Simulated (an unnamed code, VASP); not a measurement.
**One calculation of ZnSnP2, two programs**

File POSCAR:

```
ZnSnP2
1.0
   -2.8252090213      2.8252090213      5.6635693182
    2.8252090213     -2.8252090213      5.6635693182
    2.8252090213      2.8252090213     -5.6635693182
Zn Sn P
2 2 4
Direct
    0.7500000000      0.2500000000      0.5000000000
    0.0000000000      0.0000000000      0.0000000000
    0.2500000000      0.7500000000      0.5000000000
    0.5000000000      0.5000000000      0.0000000000
    0.3750000000      0.3532624373      0.4782624373
    0.6467375627      0.1250000000      0.0217375627
    0.1032624373      0.6250000000      0.9782624373
    0.8750000000      0.8967375627      0.5217375627
```

Contents of INCAR.step1:

```
SYSTEM = ZnSnP2
PREC = Accurate ; ENCUT = 550
ISMEAR = 0 ; SIGMA = 0.01
LREAL = .FALSE. ; LASPH = .TRUE.
NELM = 120 ; NBANDS = 46
GGA = PE ; ALGO = Normal
EDIFF = 1E-5 ; LWAVE = .TRUE.
LCHARG = .FALSE. ; GGA_COMPAT = .FALSE.
```

The input INCAR.step2:

```
SYSTEM = ZnSnP2
PREC = Accurate ; ENCUT = 550
EDIFF = 1E-6 ; ISMEAR = 0
SIGMA = 0.01 ; LREAL = .FALSE.
LASPH = .TRUE. ; NELM = 120
ALGO = Normal ; ISIF = 2
LWAVE = .FALSE. ; LCHARG = .FALSE.
METAGGA = R2SCAN ; LMIXTAU = .TRUE.
NBANDS = 46 ; ISTART = 1
GGA_COMPAT = .FALSE.
```

Contents of KPOINTS:

```
regular mesh
0
G
  6 6 6
  0 0 0
```

Input for the unnamed code:

```yaml
crystal:
  lattice:
    - [-2.8252090213, 2.8252090213, 5.6635693182]
    - [2.8252090213, -2.8252090213, 5.6635693182]
    - [2.8252090213, 2.8252090213, -5.6635693182]
  atoms:
    - { symbol: Zn, position: [0.75, 0.25, 0.5] }
    - { symbol: Zn, position: [0.0, 0.0, 0.0] }
    - { symbol: Sn, position: [0.25, 0.75, 0.5] }
    - { symbol: Sn, position: [0.5, 0.5, 0.0] }
    - { symbol: P, position: [0.375, 0.3532624373, 0.4782624373] }
    - { symbol: P, position: [0.6467375627, 0.125, 0.0217375627] }
    - { symbol: P, position: [0.1032624373, 0.625, 0.9782624373] }
    - { symbol: P, position: [0.875, 0.8967375627, 0.5217375627] }
kpoints:
  mp_grid: { grid: [6, 6, 6] }
  band_path:
    path:
      - [0.0, 0.0, 0.0]
      - [0.0, 0.0, 0.5]
      - [0.25, 0.25, 0.25]
      - [0.0, 0.5, 0.0]
      - [0.5, 0.5, -0.5]
      - [0.3122100767, 0.6877899233, -0.3122100767]
      - [-0.3122100767, 0.3122100767, 0.3122100767]
      - [-0.1244201534, 0.1244201534, 0.5]
      - [0.5, 0.5, -0.1244201534]
    npoints: 1
hamiltonian:
  xc: r2scan
scf:
  occupations: { method: fixed }
  n_extra_bands: 6
output:
  forces: true
  stress: true
  eigenvalues: true
```

Alike in both runs: task single point; functional r2SCAN; k mesh 6 × 6 × 6; no spin polarisation.

|  | VASP | unnamed code |
| --- | --- | --- |
| version | VASP 6.6.1 | unnamed code |
| potentials or method | VASP PAW PBE potentials, release 64 (Zn, Sn_d, P) | plane waves, PAW |
| plane-wave cutoff (eV) | 550 | 500 |
| occupations | gaussian, width 0.01 eV | fixed |
| valence electrons in the cell | 72 | 72 |

VASP gave:

| Quantity | Value |
| --- | --- |
| gap on the k mesh at the Fermi level (eV) | 1.25 |
| pressure (GPa) | -0.1 |
| rms of the force components (eV/Å) | 0.007 |

Question: Which values does the unnamed code return?

Answer: gap on the k mesh at the Fermi level (eV): 1.25; pressure (GPa): 0.0; rms of the force components (eV/Å): 0.000.

VASP's potentials were made for PBE, not for r2SCAN. Atom by atom the forces differ by 0.007 eV/Å (rms over components).

Time and hardware:

- unnamed code: 37 s of wall time on 2 threads of an Arm Neoverse V1, started by `dft run input.yaml --threads 2 --pin off --max-ram 3686MiB --backend cpu --events-out ev --progress --plain --runs-dir out`.

Each run was timed once on a shared host, so it is rough. A time includes anything else that the run computed. The unnamed code was a development build.
